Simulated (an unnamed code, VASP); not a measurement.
## Two plane-wave programs on SnO

```
CELL_PARAMETERS angstrom
3.74067 0.00000 0.00000
0.00000 3.74067 0.00000
0.00000 0.00000 4.99589
ATOMIC_POSITIONS crystal
Sn 0.00000 0.50000 0.23850
Sn 0.50000 0.00000 0.76150
O 0.00000 0.00000 0.00000
O 0.50000 0.50000 0.00000
```

Alike in both runs: task single point; functional PBEsol; dispersion D3(BJ); k mesh 14 × 14 × 12; occupations gaussian, width 0.15 eV; no spin polarisation.

|  | VASP | unnamed code |
| --- | --- | --- |
| version | VASP 6.6.1 | unnamed code |
| potentials or method | VASP PAW PBE potentials, release 64 (Sn_d, O) | scalar-relativistic, plane waves, PAW |
| plane-wave cutoff (eV) | 520 | 420 |
| valence electrons in the cell | 40 | 40 |

The unnamed code gave:

- gap on the k mesh at the Fermi level (eV): none
- pressure (GPa): -1.4
- traceless stress, the component that is largest in VASP (GPa): -2.88
- rms of the force components (eV/Å): 0.080

**Question.** Which values does VASP return?

**Answer.** gap on the k mesh at the Fermi level (eV): none; pressure (GPa): -1.2; traceless stress, the component that is largest in VASP (GPa): -2.84; rms of the force components (eV/Å): 0.045.

VASP's potentials were made for PBE, not for PBEsol. Atom by atom the forces differ by 0.035 eV/Å (rms over components). A gap of «none» marks a metal or a gap that the smearing closes.

Run times:

|  | VASP | unnamed code |
| --- | --- | --- |
| wall time | not given | 25 s |
| run on | 1 core | 1 thread |
| processor | Intel Xeon 8259CL | Arm Neoverse V1 |
| launch command | `mpirun -np 1 vasp_std > vasp.out` | `dft run input.yaml --threads 1 --pin off --max-ram 2560MiB --backend cpu --events-out ev --progress --plain --runs-dir out` |

Each time is that of a single run on a shared host, so it is rough. A run may also have computed things that aren't shown. The unnamed code was a development build. These times show the scale of the cost.
